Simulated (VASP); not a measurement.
# ZnSn2N (P4mm) in VASP: a series of runs

Runs on ZnSn2N. Level: PBE. Tasks: single point.

Everything below comes from runs of VASP 6.6.1. Logs are shortened: lines on timing, memory, paths and dates and some standing lists are left out, and cuts for length are marked.

## (1) The cell of the first run

It takes space group P4mm (No. 99, tetragonal). Conventional cell: a = 3.345 Å, b = 3.345 Å, c = 7.120 Å, α = 90.00°, β = 90.00°, γ = 90.00°. Within 3.1 Å of Zn (site symmetry 4mm) lie 4 N at 2.38 Å and 1 Sn at 2.86 Å. Sn (site symmetry 4mm) has 1 N at 2.09 Å within 2.8 Å. Sn (site symmetry 4mm) has 1 Zn at 2.86 Å and 8 Sn at 3.03 to 3.34 Å and 4 N at 3.93 Å within 4.0 Å. N (site symmetry 4mm) has 1 Sn at 2.09 Å and 4 Zn at 2.38 Å within 2.8 Å.

The cell was generated, and may not be a known phase.

## (2) Single point, PBE

INCAR reads:

```
SYSTEM = ZnSn2N
ALGO     = Normal         ! electronic algorithm
EDIFF    = 1E-6           ! SCF threshold, eV
ENCUT    = 600            ! plane-wave cutoff, eV
GGA      = PE             ! functional
GGA_COMPAT= .FALSE.      
ISIF     = 2              ! what is computed and relaxed
ISMEAR   = 0              ! smearing method
LASPH    = .TRUE.         ! aspherical terms in the spheres
LCHARG   = .FALSE.        ! write CHGCAR
LREAL    = .FALSE.        ! projectors in reciprocal space
LWAVE    = .FALSE.        ! write WAVECAR
NBANDS   = 30             ! bands
NELM     = 120            ! most SCF steps
PREC     = Accurate       ! precision mode
SIGMA    = 0.2            ! smearing width, eV
```

KPOINTS reads:

```
k-points
0
G
  5 5 4
  0 0 0
```

POSCAR reads:

```
ZnSn2N
1.0
    3.3449625051      0.0000000000      0.0000000000
    0.0000000000      3.3449625051      0.0000000000
    0.0000000000      0.0000000000      7.1200268423
Zn Sn N
1 2 1
Direct
    0.0000000000      0.0000000000      0.7634202367
    0.5000000000      0.5000000000      0.4316333253
    0.0000000000      0.0000000000      0.1656340953
    0.5000000000      0.5000000000      0.7249724927
```

Potentials or basis: VASP PAW PBE potentials, release 64 (Zn, Sn_d, N).

Run with:

```console
cat potpaw_PBE.64/Zn/POTCAR potpaw_PBE.64/Sn_d/POTCAR potpaw_PBE.64/N/POTCAR > POTCAR
mpirun -np 1 vasp_std > vasp.out
```

OUTCAR:

```text
SYSTEM = ZnSn2N
   EDIFF = 1E-6
   ENCUT = 600
   GGA = PE
   ISIF = 2
   ISMEAR = 0
   LASPH = .TRUE.
   LREAL = .FALSE.
   NELM = 120
   PREC = Accurate

 ion  position               nearest neighbor table
   1  0.000  0.000  0.763-   4 2.38   4 2.38   4 2.38   4 2.38   3 2.86   2 3.34   2 3.34   2 3.34
                             2 3.34
   2  0.500  0.500  0.432-   4 2.09   3 3.03   3 3.03   3 3.03   3 3.03   1 3.34   1 3.34   1 3.34
                             1 3.34
   3  0.000  0.000  0.166-   1 2.86   2 3.03   2 3.03   2 3.03   2 3.03
   4  0.500  0.500  0.725-   2 2.09   1 2.38   1 2.38   1 2.38   1 2.38

  LATTYP: Found a simple tetragonal cell.
 ALAT       =     3.3449625051
 C/A-ratio  =     2.1285819591

  Lattice vectors:

 A1 = (   3.3449625051,   0.0000000000,   0.0000000000)
 A2 = (   0.0000000000,   3.3449625051,   0.0000000000)
 A3 = (   0.0000000000,   0.0000000000,   7.1200268423)

Analysis of symmetry for initial positions (statically):
=====================================================================
 Subroutine PRICEL returns:
 Original cell was already a primitive cell.

 Routine SETGRP: Setting up the symmetry group for a
 simple tetragonal supercell.

 Subroutine GETGRP returns: Found  8 space group operations
 (whereof  8 operations were pure point group operations)
 out of a pool of 16 trial point group operations.

The static configuration has the point symmetry C_4v.

Analysis of symmetry for dynamics (positions and initial velocities):
=====================================================================
 Subroutine PRICEL returns:
 Original cell was already a primitive cell.

 Routine SETGRP: Setting up the symmetry group for a
 simple tetragonal supercell.

 Subroutine GETGRP returns: Found  8 space group operations
 (whereof  8 operations were pure point group operations)
 out of a pool of 16 trial point group operations.

The dynamic configuration has the point symmetry C_4v.

 Subroutine INISYM returns: Found  8 space group operations
 (whereof  8 operations are pure point group operations),
 and found     1 'primitive' translations

----------------------------------------------------------------------------------------

                                     Primitive cell

  volume of cell :      79.6644
[... 83 lines left out ...]
   LASPH  =      T    aspherical Exc in radial PAW
   ENCUT  =  600.0 eV  44.10 Ry    6.64 a.u.   6.68  6.68 14.22*2*pi/ulx,y,z
   NELM   =    120;   NELMIN=  2; NELMDL= -5     # of ELM steps
   EDIFF  = 0.1E-05   stopping-criterion for ELM
   LREAL  =      F    real-space projection
   EDIFFG = 0.1E-04   stopping-criterion for IOM
   NSW    =      0    number of steps for IOM
   IBRION =     -1    ionic relax: 0-MD 1-quasi-New 2-CG
   NFREE  =      0    steps in history (QN), initial steepest desc. (CG)
   ISIF   =      2    stress and relaxation
   ISYM   =      2    0-nonsym 1-usesym 2-fastsym
   POTIM  = 0.5000    time-step for ionic-motion
   TEBEG  =    0.0;   TEEND  =   0.0 temperature during run
   PSTRESS=    0.0 pullay stress
   NELECT =      45.0000    total number of electrons
   NUPDOWN=      -1.0000    fix difference up-down
   EMIN   =  10.00;   EMAX   =-10.00  energy-range for DOS
   EFERMI =   0.00;   METHOD = LEGACY
   ISMEAR =     0;   SIGMA  =   0.20  broadening in eV -4-tet -1-fermi 0-gaus
   EFERMI_NEDOS =   21; number of points for ismear=-14 and -15
   IALGO  =     38    algorithm
   IMIX   =      4    mixing-type and parameters
     AMIX     =   0.40;   BMIX     =  1.00
     AMIX_MAG =   1.60;   BMIX_MAG =  1.00
  volume/ion in A,a.u.               =      19.92       134.40
  Fermi-wavevector in a.u.,A,eV,Ry     =   1.353290  2.557348 24.917635  1.831395
  Thomas-Fermi vector in A             =   2.480558
   LORBIT       =      0    0 simple, 1 ext, 2 COOP (PROOUT), +10 PAW based schemes
   GGA     = PE    functional components
   LHFCALC =     F    Hartree Fock is set to
   AEXX    =    0.0000 exact exchange contribution
   IVDW    =     0    specifies the selected vdW correction
   LEPSILON=     F    determine dielectric tensor
   LRPA    =     F    only Hartree local field effects (RPA)
 non-spin polarized calculation
 Gauss-broadening in eV      SIGMA  =   0.20
  energy-cutoff  :      600.00
  volume of cell :       79.66
 maximum number of plane-waves:      2681
 NGX is ok and might be reduce to    28

 number of electron      45.0000005 magnetization

 Free energy of the ion-electron system (eV)
  ---------------------------------------------------
  ext. energy  EPLUGINS =         0.00000000
  ---------------------------------------------------
  free energy    TOTEN  =       -14.92377702 eV

  energy without entropy =      -14.90286002  energy(sigma->0) =      -14.91331852

 E-fermi :   6.3009     XC(G=0): -10.4592

 val. band max:        6.1503735957   @ k =   0.4000   0.4000   0.0000
 cond. band min:       6.3599233521   @ k =   0.4000   0.0000   0.2500
 fundamental gap:      0.2095497563
 Fermi energy:         6.3008727960

 k-point     1 :       0.0000    0.0000    0.0000
  band No.  band energies     occupation
      1     -15.4942      2.00000
      2     -15.3836      2.00000
      3     -15.3287      2.00000
      4     -15.3209      2.00000
      5     -15.2964      2.00000
      6     -15.2964      2.00000
[... 583 lines left out ...]
     29      12.1092      0.00000
     30      13.1564      0.00000

------------------------ aborting loop because EDIFF is reached ----------------------------------------

  FORCE on cell =-STRESS in cart. coord.  units (eV):
  Direction    XX          YY          ZZ          XY          YZ          ZX
  --------------------------------------------------------------------------------------
  -------------------------------------------------------------------------------------
  Total        0.1393997      0.1393997      0.3084844      0.0000000      0.0000000     -0.0000000
  in kB        2.8035501      2.8035501      6.2041121      0.0000000      0.0000000     -0.0000000
  external PRESSURE =       3.9370707 kB  Pullay stress =       0.0000000 kB

 VOLUME and BASIS-vectors are now :
 -----------------------------------------------------------------------------
  energy-cutoff  :      600.00
  volume of cell :       79.66
      direct lattice vectors                 reciprocal lattice vectors
     3.344962505  0.000000000  0.000000000     0.298957013  0.000000000  0.000000000
     0.000000000  3.344962505  0.000000000     0.000000000  0.298957013  0.000000000
     0.000000000  0.000000000  7.120026842     0.000000000  0.000000000  0.140448909

 POSITION                                       TOTAL-FORCE (eV/Angst)
 -----------------------------------------------------------------------------------
      0.00000      0.00000      5.43557         0.000000      0.000000      0.038190
      1.67248      1.67248      3.07324        -0.000000      0.000000     -0.032526
      0.00000      0.00000      1.17932         0.000000      0.000000     -0.019344
      1.67248      1.67248      5.16182         0.000000      0.000000      0.013679
 -----------------------------------------------------------------------------------
    total drift:                               -0.000000     -0.000000     -0.000594

  FREE ENERGIE OF THE ION-ELECTRON SYSTEM (eV)
  ---------------------------------------------------
  free  energy   TOTEN  =       -14.9237770187 eV

  energy  without entropy=      -14.9028600227  energy(sigma->0) =      -14.91331852
```

stdout:

```text
POSCAR found type information on POSCAR ZnSnN
 POSCAR found :  3 types and       4 ions
 scaLAPACK will be used
 LDA part: xc-table for (Slater+PW92), standard interpolation
 POSCAR, INCAR and KPOINTS ok, starting setup
 FFT: planning ... GRIDC
 FFT: planning ... GRID_SOFT
 FFT: planning ... GRID
 WAVECAR not read
 entering main loop
```

Run time: 80 s. Hardware: 1 thread of Intel Xeon 8481C, shared host; peak memory 0.23 GiB.

What came out:

- Free energy: -14.9238 eV
- Pressure: 0.4 GPa
- Largest force: 0.038 eV/Å
- Band gap on the k mesh: zero (an odd number of electrons rules out a gap without spin polarisation)

Forces on the atoms (eV/Å):
```
Zn   0.000  0.000  0.038
Sn   0.000  0.000 -0.033
Sn   0.000  0.000 -0.019
N    0.000  0.000  0.014
```

Stress tensor (GPa, compression positive):
```
0.28 0.00 0.00
0.00 0.28 0.00
0.00 0.00 0.62
```

Caveat: the k points lie up to 0.38 Å⁻¹ apart, too coarse for converged energies and pressures of a metal; spin-orbit coupling is left out, which moves the levels of the heavy elements.

## (3) Single point, PBE

This run uses another cell than the first one, of 19.98 Å³/atom.

INCAR reads:

```
SYSTEM = ZnSn2N
PREC = Accurate ; ENCUT = 600
EDIFF = 1E-6 ; ISMEAR = 0
SIGMA = 0.2 ; LREAL = .FALSE.
LASPH = .TRUE. ; NELM = 120
ALGO = Normal ; ISIF = 2
LWAVE = .FALSE. ; LCHARG = .TRUE.
GGA = PE ; LELF = .TRUE.
LVHAR = .TRUE. ; NBANDS = 30
GGA_COMPAT = .FALSE.
```

KPOINTS reads:

```
regular mesh
0
G
  6 6 3
  0 0 0
```

POSCAR reads:

```
ZnSn2N
1.0
    3.3306834715      0.0000000000      0.0000000000
    0.0000000000      3.3306834715      0.0000000000
    0.0000000000      0.0000000000      7.2053252366
Zn Sn N
1 2 1
Direct
    0.5000000000      0.5000000000     -0.0217011454
    0.0000000000      0.0000000000      0.2163041188
    0.5000000000      0.5000000000      0.6047060054
    0.0000000000      0.0000000000      0.5206328711
```

Potentials or basis: VASP PAW PBE potentials, release 64 (Zn, Sn_d, N).

Run with:

```console
cat potpaw_PBE.64/Zn/POTCAR potpaw_PBE.64/Sn_d/POTCAR potpaw_PBE.64/N/POTCAR > POTCAR
mpirun -np 1 vasp_std > vasp.out
```

OUTCAR:

```text
SYSTEM = ZnSn2N
   PREC = Accurate
   ENCUT = 600
   EDIFF = 1E-6
   ISMEAR = 0
   LREAL = .FALSE.
   LASPH = .TRUE.
   NELM = 120
   ISIF = 2
   GGA = PE

 ion  position               nearest neighbor table
   1  0.500  0.500  0.978-   3 2.69   2 2.91   2 2.91   2 2.91   2 2.91
   2  0.000  0.000  0.216-   4 2.19   1 2.91   1 2.91   1 2.91   1 2.91   3 3.66   3 3.66   3 3.66
                             3 3.66
   3  0.500  0.500  0.605-   4 2.43   4 2.43   4 2.43   4 2.43   1 2.69   2 3.66   2 3.66   2 3.66
                             2 3.66
   4  0.000  0.000  0.521-   2 2.19   3 2.43   3 2.43   3 2.43   3 2.43

  LATTYP: Found a simple tetragonal cell.
 ALAT       =     3.3306834715
 C/A-ratio  =     2.1633173186

  Lattice vectors:

 A1 = (   3.3306834715,   0.0000000000,   0.0000000000)
 A2 = (   0.0000000000,   3.3306834715,   0.0000000000)
 A3 = (   0.0000000000,   0.0000000000,   7.2053252366)

Analysis of symmetry for initial positions (statically):
=====================================================================
 Subroutine PRICEL returns:
 Original cell was already a primitive cell.

 Routine SETGRP: Setting up the symmetry group for a
 simple tetragonal supercell.
[... 168 lines left out ...]

 val. band max:        6.6331350141   @ k =   0.5000   0.3333   0.0000
 cond. band min:       6.6765819735   @ k =   0.3333   0.3333   0.3333
 fundamental gap:      0.0434469595
 Fermi energy:         6.6704700144

 k-point     1 :       0.0000    0.0000    0.0000
  band No.  band energies     occupation
      1     -15.2882      2.00000
      2     -15.2535      2.00000
      3     -15.2529      2.00000
      4     -15.1498      2.00000
      5     -15.1264      2.00000
      6     -15.1264      2.00000
[... 649 lines left out ...]
     29      11.4165      0.00000
     30      11.4165      0.00000

------------------------ aborting loop because EDIFF is reached ----------------------------------------

  FORCE on cell =-STRESS in cart. coord.  units (eV):
  Direction    XX          YY          ZZ          XY          YZ          ZX
  --------------------------------------------------------------------------------------
  -------------------------------------------------------------------------------------
  Total        0.0154812      0.0154812     -0.0414806      0.0000000      0.0000000     -0.0000000
  in kB        0.3103095      0.3103095     -0.8314493      0.0000000      0.0000000     -0.0000000
  external PRESSURE =      -0.0702768 kB  Pullay stress =       0.0000000 kB

 VOLUME and BASIS-vectors are now :
 -----------------------------------------------------------------------------
  energy-cutoff  :      600.00
  volume of cell :       79.93
      direct lattice vectors                 reciprocal lattice vectors
     3.330683471  0.000000000  0.000000000     0.300238677  0.000000000  0.000000000
     0.000000000  3.330683471  0.000000000     0.000000000  0.300238677  0.000000000
     0.000000000  0.000000000  7.205325237     0.000000000  0.000000000  0.138786240

 POSITION                                       TOTAL-FORCE (eV/Angst)
 -----------------------------------------------------------------------------------
      1.66534      1.66534      7.04896         0.000000      0.000000     -0.059735
      0.00000      0.00000      1.55854         0.000000      0.000000      0.017598
      1.66534      1.66534      4.35710         0.000000     -0.000000     -0.013127
      0.00000      0.00000      3.75133         0.000000      0.000000      0.055264
 -----------------------------------------------------------------------------------
    total drift:                                0.000000      0.000000      0.000034

  FREE ENERGIE OF THE ION-ELECTRON SYSTEM (eV)
  ---------------------------------------------------
  free  energy   TOTEN  =       -15.5953014325 eV

  energy  without entropy=      -15.5651013972  energy(sigma->0) =      -15.58020141
```

stdout:

```text
POSCAR found type information on POSCAR ZnSnN
 POSCAR found :  3 types and       4 ions
 scaLAPACK will be used
 LDA part: xc-table for (Slater+PW92), standard interpolation
 POSCAR, INCAR and KPOINTS ok, starting setup
 FFT: planning ... GRIDC
 FFT: planning ... GRID_SOFT
 FFT: planning ... GRID
 WAVECAR not read
 entering main loop
```

It took 67 s on 1 thread of Intel Xeon (Emerald Rapids), shared host; peak memory 0.24 GiB.

What came out:

| Item | Value |
| --- | --- |
| Free energy | -15.5953 eV |
| Pressure | 0.0 GPa |
| Largest force | 0.060 eV/Å |
| Band gap on the k mesh | zero (an odd number of electrons rules out a gap without spin polarisation) |

Forces on the atoms (eV/Å):
```
Zn   0.000  0.000 -0.060
Sn   0.000  0.000  0.018
Sn   0.000  0.000 -0.013
N    0.000  0.000  0.055
```

Caveat: spin-orbit coupling is left out, which moves the levels of the heavy elements.

The gap in the log of VASP goes by the Fermi energy; the results here count the filled bands.